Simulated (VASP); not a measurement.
# Al3N (Immm) in VASP: single point with PBE

Aim: the single point of Al3N with PBE.

Program: VASP 6.6.1. These are calculated values, not measurements. Logs are shortened: lines on timing, memory, paths and dates and some standing lists are left out, and cuts for length are marked.

### Step 1. The cell of the first run

The structure is orthorhombic, space group Immm (No. 71). The conventional cell has a = 3.850 Å, b = 3.872 Å, c = 8.367 Å, α = 90.00°, β = 90.00°, γ = 90.00°. Al (site symmetry mm2) has 1 N at 1.90 Å within 2.5 Å. Al (site symmetry mmm) has 2 N at 1.92 Å within 2.6 Å. Within 2.5 Å of N (site symmetry mmm) lie 4 Al at 1.90 to 1.92 Å.

The cell was generated, and may not be a known phase.

### Step 2. Single point, PBE

Input file INCAR:

```
  PREC = Accurate
  ENCUT = 600
  EDIFF = 1E-6
  ISMEAR = 0
  SIGMA = 0.2
  LREAL = False
  LASPH = True
  NELM = 120
  ALGO = Normal
  ISIF = 2
  LWAVE = False
  LCHARG = True
  GGA = PE
  LELF = True
  LVHAR = True
  NBANDS = 15
  GGA_COMPAT = False
```

Input file KPOINTS:

```
regular mesh
0
Gamma
  7 7 7
```

Input file POSCAR:

```
Al3N
1.0
   -1.9249438384      1.9358300965      4.1836278653
    1.9249438384     -1.9358300965      4.1836278653
    1.9249438384      1.9358300965     -4.1836278653
Al N
3 1
Direct
    0.7729088267      0.2729088267      0.5000000000
    0.2270911733      0.7270911733      0.5000000000
    0.0000000000      0.0000000000      0.0000000000
    0.0000000000      0.5000000000      0.5000000000
```

Potentials or basis: VASP PAW PBE potentials, release 64 (Al, N).

Command:

```sh
$ cat potpaw_PBE.64/Al/POTCAR potpaw_PBE.64/N/POTCAR > POTCAR
$ mpirun -np 1 vasp_std > vasp.out
```

OUTCAR:

```text
PREC = Accurate
   ENCUT = 600
   EDIFF = 1E-6
   ISMEAR = 0
   LREAL = False
   LASPH = True
   NELM = 120
   ISIF = 2
   GGA = PE

 ion  position               nearest neighbor table
   1  0.773  0.273  0.500-   4 1.90   3 2.70   3 2.70   2 2.76   2 2.76   2 2.76   2 2.76   3 2.99
                             3 2.99
   2  0.227  0.727  0.500-   4 1.90   3 2.70   3 2.70   1 2.76   1 2.76   1 2.76   1 2.76   3 2.99
                             3 2.99
   3  0.000  0.000  0.000-   4 1.92   4 1.92   2 2.70   2 2.70   1 2.70   1 2.70   1 2.99   2 2.99
                             2 2.99   1 2.99
   4  0.000  0.500  0.500-   1 1.90   2 1.90   3 1.92   3 1.92

  LATTYP: Found a body centered orthorhombic cell.
 ALAT       =     3.8498876768
 B/A-ratio  =     1.0056553640
 C/A-ratio  =     2.1733765847

  Lattice vectors:

 A1 = (  -1.9249438384,   1.9358300965,   4.1836278653)
 A2 = (   1.9249438384,  -1.9358300965,   4.1836278653)
 A3 = (   1.9249438384,   1.9358300965,  -4.1836278653)

Analysis of symmetry for initial positions (statically):
=====================================================================
 Subroutine PRICEL returns:
 Original cell was already a primitive cell.

 Routine SETGRP: Setting up the symmetry group for a
 body centered orthorhombic supercell.

 Subroutine GETGRP returns: Found  8 space group operations
 (whereof  8 operations were pure point group operations)
 out of a pool of  8 trial point group operations.

The static configuration has the point symmetry D_2h.

Analysis of symmetry for dynamics (positions and initial velocities):
=====================================================================
 Subroutine PRICEL returns:
 Original cell was already a primitive cell.

 Routine SETGRP: Setting up the symmetry group for a
 body centered orthorhombic supercell.

 Subroutine GETGRP returns: Found  8 space group operations
 (whereof  8 operations were pure point group operations)
 out of a pool of  8 trial point group operations.

The dynamic configuration has the point symmetry D_2h.

 Subroutine INISYM returns: Found  8 space group operations
 (whereof  8 operations are pure point group operations),
 and found     1 'primitive' translations

----------------------------------------------------------------------------------------

                                     Primitive cell

  volume of cell :      62.3589

  direct lattice vectors                    reciprocal lattice vectors
    -1.924943838  1.935830096  4.183627865     0.000000000  0.258287130  0.119513498
     1.924943838 -1.935830096  4.183627865     0.259747838  0.000000000  0.119513498
     1.924943838  1.935830096 -4.183627865     0.259747838  0.258287130  0.000000000

  length of vectors
     4.995556932  4.995556932  4.995556932     0.284597466  0.285923793  0.366307495

  position of ions in fractional coordinates (direct lattice)
     0.772908827  0.272908827  0.500000000
     0.227091173  0.727091173  0.500000000
     0.000000000  0.000000000  0.000000000
     0.000000000  0.500000000  0.500000000

  ion indices of the primitive-cell ions
   primitive index   ion index
                 1           1
                 2           2
                 3           3
                 4           4

----------------------------------------------------------------------------------------

 KPOINTS: regular mesh

Automatic generation of k-mesh.
 Grid dimensions read from file:
 generate k-points for:    7    7    7

 Generating k-lattice:

  Cartesian coordinates                     Fractional coordinates (reciprocal lattice)
     0.000000000  0.036898161  0.017073357     0.142857143  0.000000000  0.000000000
     0.037106834  0.000000000  0.017073357     0.000000000  0.142857143 -0.000000000
     0.037106834  0.036898161  0.000000000     0.000000000 -0.000000000  0.142857143

  Length of vectors
     0.040656781  0.040846256  0.052329642

  Shift w.r.t. Gamma in fractional coordinates (k-lattice)
     0.000000000  0.000000000  0.000000000

 Subroutine IBZKPT returns following result:
 ===========================================

 Found     64 irreducible k-points:

 Following reciprocal coordinates:
            Coordinates               Weight
  0.000000  0.000000  0.000000      1.000000
  0.142857  0.000000 -0.000000      4.000000
  0.285714  0.000000 -0.000000      4.000000
  0.428571  0.000000 -0.000000      4.000000
  0.000000  0.142857 -0.000000      4.000000
  0.142857  0.142857 -0.000000      8.000000
[... 16 lines left out ...]
 -0.428571  0.428571  0.000000      4.000000
 -0.285714  0.428571  0.000000      8.000000
 [... further k-points ...]
   k-points           NKPTS =     64   k-points in BZ     NKDIM =     64   number of bands    NBANDS=     15
   number of dos      NEDOS =    301   number of ions     NIONS =      4
   total plane-waves  NPLWV =  64000
   dimension x,y,z NGX =    40 NGY =   40 NGZ =   40
   dimension x,y,z NGXF=    80 NGYF=   80 NGZF=   80
   ions per type =               3   1
   NGX,Y,Z   is equivalent  to a cutoff of  13.31, 13.31, 13.31 a.u.
   NGXF,Y,Z  is equivalent  to a cutoff of  26.62, 26.62, 26.62 a.u.
 SYSTEM =  unknown system
   PREC   = accura    normal or accurate (medium, high low for compatibility)
   ISTART =      0    job   : 0-new  1-cont  2-samecut
   ICHARG =      2    charge: 1-file 2-atom 10-const
   ISPIN  =      1    spin polarized calculation?
   LNONCOLLINEAR =      F non collinear calculations
   LSORBIT =      F    spin-orbit coupling
   LASPH  =      T    aspherical Exc in radial PAW
   ENCUT  =  600.0 eV  44.10 Ry    6.64 a.u.   9.98  9.98  9.98*2*pi/ulx,y,z
   NELM   =    120;   NELMIN=  2; NELMDL= -5     # of ELM steps
   EDIFF  = 0.1E-05   stopping-criterion for ELM
   LREAL  =      F    real-space projection
   EDIFFG = 0.1E-04   stopping-criterion for IOM
   NSW    =      0    number of steps for IOM
   IBRION =     -1    ionic relax: 0-MD 1-quasi-New 2-CG
   NFREE  =      0    steps in history (QN), initial steepest desc. (CG)
   ISIF   =      2    stress and relaxation
   ISYM   =      2    0-nonsym 1-usesym 2-fastsym
   POTIM  = 0.5000    time-step for ionic-motion
   TEBEG  =    0.0;   TEEND  =   0.0 temperature during run
   PSTRESS=    0.0 pullay stress
   NELECT =      14.0000    total number of electrons
   NUPDOWN=      -1.0000    fix difference up-down
   EMIN   =  10.00;   EMAX   =-10.00  energy-range for DOS
   EFERMI =   0.00;   METHOD = LEGACY
   ISMEAR =     0;   SIGMA  =   0.20  broadening in eV -4-tet -1-fermi 0-gaus
   EFERMI_NEDOS =   21; number of points for ismear=-14 and -15
   IALGO  =     38    algorithm
   IMIX   =      4    mixing-type and parameters
     AMIX     =   0.40;   BMIX     =  1.00
     AMIX_MAG =   1.60;   BMIX_MAG =  1.00
  volume/ion in A,a.u.               =      15.59       105.20
  Fermi-wavevector in a.u.,A,eV,Ry     =   0.994989  1.880256 13.469797  0.990002
  Thomas-Fermi vector in A             =   2.126978
   LORBIT       =      0    0 simple, 1 ext, 2 COOP (PROOUT), +10 PAW based schemes
   GGA     = PE    functional components
   LHFCALC =     F    Hartree Fock is set to
   AEXX    =    0.0000 exact exchange contribution
   IVDW    =     0    specifies the selected vdW correction
   LEPSILON=     F    determine dielectric tensor
   LRPA    =     F    only Hartree local field effects (RPA)
 non-spin polarized calculation
 Gauss-broadening in eV      SIGMA  =   0.20
  energy-cutoff  :      600.00
  volume of cell :       62.36
 maximum number of plane-waves:      2102
   NGX = 19   NGY = 19   NGZ = 19

 number of electron      14.0000000 magnetization

 Free energy of the ion-electron system (eV)
  ---------------------------------------------------
  ext. energy  EPLUGINS =         0.00000000
  ---------------------------------------------------
  free energy    TOTEN  =       -19.86992180 eV

  energy without entropy =      -19.84480753  energy(sigma->0) =      -19.85736466

 E-fermi :   6.4833     XC(G=0):  -9.8061

 val. band max:        6.3805310363   @ k =  -0.1429   0.4286   0.0000
 cond. band min:       6.5002958634   @ k =  -0.2857   0.4286   0.1429
 fundamental gap:      0.1197648270
 Fermi energy:         6.4833254538

 k-point     1 :       0.0000    0.0000    0.0000
  band No.  band energies     occupation
      1      -9.4494      2.00000
      2      -1.0032      2.00000
      3       0.0842      2.00000
      4       1.0126      2.00000
      5       3.4499      2.00000
      6       6.5914      0.44468
      7       6.5918      0.44292
      8       6.6703      0.18622
      9       6.9528      0.00090
     10       9.1500      0.00000
     11      11.4139      0.00000
     12      11.5734      0.00000
     13      13.9700      0.00000
     14      14.0407      0.00000
     15      15.0761      0.00000

 k-point     2 :       0.1429    0.0000   -0.0000
  band No.  band energies     occupation
      1      -9.4042      2.00000
      2      -1.1381      2.00000
      3       0.3045      2.00000
      4       1.0170      2.00000
      5       3.2355      2.00000
      6       5.5138      2.00000
      7       6.2745      1.86025
      8       6.8231      0.01629
      9       7.7787      0.00000
     10       9.8473      0.00000
     11      10.7345      0.00000
     12      12.7490      0.00000
     13      13.4420      0.00000
     14      13.8081      0.00000
     15      15.0605      0.00000

 k-point     3 :       0.2857    0.0000   -0.0000
  band No.  band energies     occupation
      1      -9.3000      2.00000
      2      -1.2819      2.00000
      3       0.6441      2.00000
      4       1.0294      2.00000
      5       2.4544      2.00000
      6       4.7756      2.00000
      7       6.0966      1.99375
      8       7.4618      0.00000
      9       8.4731      0.00000
     10       9.2433      0.00000
     11      11.2600      0.00000
     12      12.5139      0.00000
     13      13.9406      0.00000
     14      14.1772      0.00000
     15      15.2489      0.00000

 k-point     4 :       0.4286    0.0000   -0.0000
  band No.  band energies     occupation
      1      -9.2136      2.00000
      2      -1.2967      2.00000
      3       0.9481      2.00000
      4       1.0420      2.00000
      5       1.5031      2.00000
      6       4.9663      2.00000
      7       5.9969      1.99942
      8       7.5773      0.00000
      9       8.2689      0.00000
     10      10.1689      0.00000
     11      11.0878      0.00000
     12      12.5927      0.00000
     13      13.3775      0.00000
     14      13.4548      0.00000
     15      14.3852      0.00000
[... 307 lines left out ...]
 k-point    22 :       0.4286    0.4286   -0.0000
  band No.  band energies     occupation
      1      -8.8872      2.00000
      2      -1.2715      2.00000
      3      -0.2904      2.00000
      4       1.9493      2.00000
      5       2.6649      2.00000
      6       3.3012      2.00000
      7       5.1640      2.00000
      8       5.4382      2.00000
      9       8.2752      0.00000
     10       9.6722      0.00000
     11      10.4724      0.00000
     12      12.9476      0.00000
     13      15.3833      0.00000
     14      16.0350      0.00000
     15      17.5862      0.00000

 k-point    23 :      -0.4286    0.4286    0.0000
  band No.  band energies     occupation
      1      -8.8979      2.00000
      2      -1.3202      2.00000
      3      -0.0068      2.00000
      4       1.8430      2.00000
      5       2.7115      2.00000
      6       3.1575      2.00000
      7       4.9742      2.00000
      8       5.3509      2.00000
      9       8.4730      0.00000
     10       9.6194      0.00000
     11      10.5066      0.00000
     12      13.3395      0.00000
     13      14.6530      0.00000
     14      16.0680      0.00000
     15      18.0665      0.00000

 k-point    24 :      -0.2857    0.4286    0.0000
  band No.  band energies     occupation
      1      -8.9431      2.00000
      2      -1.6572      2.00000
      3      -0.0358      2.00000
      4       1.8276      2.00000
      5       2.8624      2.00000
      6       3.4797      2.00000
      7       5.2323      2.00000
      8       6.0420      1.99819
      9       8.7956      0.00000
     10       9.7059      0.00000
     11      11.0926      0.00000
     12      13.3815      0.00000
     13      13.9678      0.00000
     14      15.3952      0.00000
     15      15.9698      0.00000

 [... further k-points ...]

------------------------ aborting loop because EDIFF is reached ----------------------------------------

  FORCE on cell =-STRESS in cart. coord.  units (eV):
  Direction    XX          YY          ZZ          XY          YZ          ZX
  --------------------------------------------------------------------------------------
  -------------------------------------------------------------------------------------
  Total       -0.0539974      0.0204737      0.1904840     -0.0000000      0.0000000      0.0000000
  in kB       -1.3873464      0.5260270      4.8940759     -0.0000000      0.0000000      0.0000000
  external PRESSURE =       1.3442522 kB  Pullay stress =       0.0000000 kB

 VOLUME and BASIS-vectors are now :
 -----------------------------------------------------------------------------
  energy-cutoff  :      600.00
  volume of cell :       62.36
      direct lattice vectors                 reciprocal lattice vectors
    -1.924943838  1.935830096  4.183627865     0.000000000  0.258287130  0.119513498
     1.924943838 -1.935830096  4.183627865     0.259747838  0.000000000  0.119513498
     1.924943838  1.935830096 -4.183627865     0.259747838  0.258287130  0.000000000

 POSITION                                       TOTAL-FORCE (eV/Angst)
 -----------------------------------------------------------------------------------
      0.00000      1.93583      2.28350         0.000000     -0.000000     -0.024718
      1.92494      0.00000      1.90013        -0.000000      0.000000      0.024718
      0.00000      0.00000      0.00000        -0.000000      0.000000      0.000000
      1.92494      0.00000      0.00000        -0.000000      0.000000      0.000000
 -----------------------------------------------------------------------------------
    total drift:                               -0.000000     -0.000000     -0.000000

  FREE ENERGIE OF THE ION-ELECTRON SYSTEM (eV)
  ---------------------------------------------------
  free  energy   TOTEN  =       -19.8699217994 eV

  energy  without entropy=      -19.8448075282  energy(sigma->0) =      -19.85736466
```

Wall time 2.2 min (1 thread of Intel Xeon (Emerald Rapids), shared host); peak memory 0.26 GiB.

Results:

- Free energy: -19.8699 eV
- Pressure: 0.1 GPa
- Largest force: 0.025 eV/Å
- Band gap on the k mesh: zero (bands 7 and 8 overlap by 2.95 eV)

Forces in eV/Å, atoms in the order of the input:
```
Al   0.000  0.000 -0.025
Al   0.000  0.000  0.025
Al   0.000  0.000  0.000
N    0.000  0.000  0.000
```

Levels at points of the mesh, in eV from the Fermi level:
```csv
k point,band 5,band 6,band 7,band 8,band 9,band 10
"(0.00, 0.00, 0.00)",-3.03,0.11,0.11,0.19,0.47,2.67
```

The gap in the log of VASP goes by the Fermi energy; the results here count the filled bands.